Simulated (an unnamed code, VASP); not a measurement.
TaTe in VASP and in the unnamed code

Contents of POSCAR:

```
TaTe
1.0
    3.4200900000      0.0000000000      0.0000000000
    0.0000000000      3.4200900000      0.0000000000
    0.0000000000      0.0000000000      3.4200900000
Ta Te
1 1
Direct
    0.5000000000      0.5000000000      0.5000000000
    0.0000000000      0.0000000000      0.0000000000
```

The input INCAR.step1:

```
SYSTEM = TaTe
PREC = Accurate
ENCUT = 600
EDIFF = 1E-5
ISMEAR = -1
SIGMA = 0.05
LREAL = .FALSE.
LASPH = .TRUE.
NELM = 80
ALGO = Normal
LWAVE = .TRUE.
LCHARG = .FALSE.
GGA = PE
NBANDS = 16
```

The input INCAR.step2:

```
SYSTEM = TaTe
PREC = Accurate
ENCUT = 600
EDIFF = 1E-6
ISMEAR = -1
SIGMA = 0.05
LREAL = .FALSE.
LASPH = .TRUE.
NELM = 80
ALGO = Normal
ISIF = 3
LWAVE = .FALSE.
LCHARG = .FALSE.
GGA = PS
LHFCALC = .TRUE.
AEXX = 0.25
HFSCREEN = 0.207
PRECFOCK = Normal
IBRION = 2
NSW = 60
EDIFFG = -0.01
ISTART = 1
```

The input KPOINTS:

```
regular mesh
0
G
  4 4 4
  0 0 0
```

input

```
crystal:
  lattice:
    - [3.42009, 0.0, 0.0]
    - [0.0, 3.42009, 0.0]
    - [0.0, 0.0, 3.42009]
  atoms:
    - { symbol: Ta, position: [0.5, 0.5, 0.5] }
    - { symbol: Te, position: [0.0, 0.0, 0.0] }
hamiltonian:
  xc:
    exchange: hjs_pbesol
    correlation: pbesol
    exx: { coeff: 0.25, omega: 0.207 }
  pseudopotentials: { kind: paw }
kpoints:
  mp_grid: { grid: [4, 4, 4] }
scf:
  occupations: { method: fermi_dirac, width: 0.05 }
output:
  forces: true
  stress: true
  eigenvalues: true
relax:
  f_tol: 0.01
  max_steps: 40
  cell: { stress_tol: 0.05 }
```

Alike in both runs: task relaxation of cell and atoms; functional PBEsol-based screened hybrid with a share of 0.25 of exact exchange and HFSCREEN = 0.207; k mesh 4 × 4 × 4; occupations fermi-dirac, width 0.05 eV; no spin polarisation.

|  | VASP | unnamed code |
| --- | --- | --- |
| version | VASP 6.6.1 | unnamed code |
| potentials or method | VASP PAW PBE potentials, release 64 (Ta_pv, Te) | unnamed-code PAW |
| plane-wave cutoff (eV) | 600 | 420 |
| valence electrons in the cell | 17 | 29 |

|  | VASP | unnamed code | unnamed code less VASP |
| --- | --- | --- | --- |
| gap on the k mesh at the Fermi level, each at its own relaxed structure (eV) | none | none | - |
| relaxed volume (Å³/atom) | 18.90 | 18.99 | +0.091 |
| relaxed length of the cell vector where the two differ most in proportion (Å) | 3.356 | 3.361 | +0.0054 |

VASP's potentials were made for PBE, not for PBEsol-based screened hybrid. A gap of «none» marks a metal or a gap that the smearing closes. VASP's potentials hold 17 valence electrons a cell and the unnamed code's 29, so a difference there can come from the potentials and not from the codes.

The k mesh is coarse, so the values compare programs but aren't converged. Spin-orbit coupling is off throughout. Noted on the unnamed code's run: the plane-wave basis is chosen anew once the cell has moved, so the energies of steps on either side of that aren't comparable.

Run times:

|  | VASP | unnamed code |
| --- | --- | --- |
| wall time | not given | 105 s |
| run on | 1 core | 2 threads |
| processor | Intel Xeon Platinum 8488C (Sapphire Rapids) | AMD EPYC 7R13 (Zen 3) |
| GPUs | none | 1 NVIDIA H100 GPU |
| launch command | `mpirun -np 1 vasp_std > vasp.out` | not recorded |

Each time is that of a single run on a host shared with other jobs, which can slow it. The unnamed code's time covers its whole relaxation, of 6 steps. The unnamed code was a development build. These times show the scale of the cost.
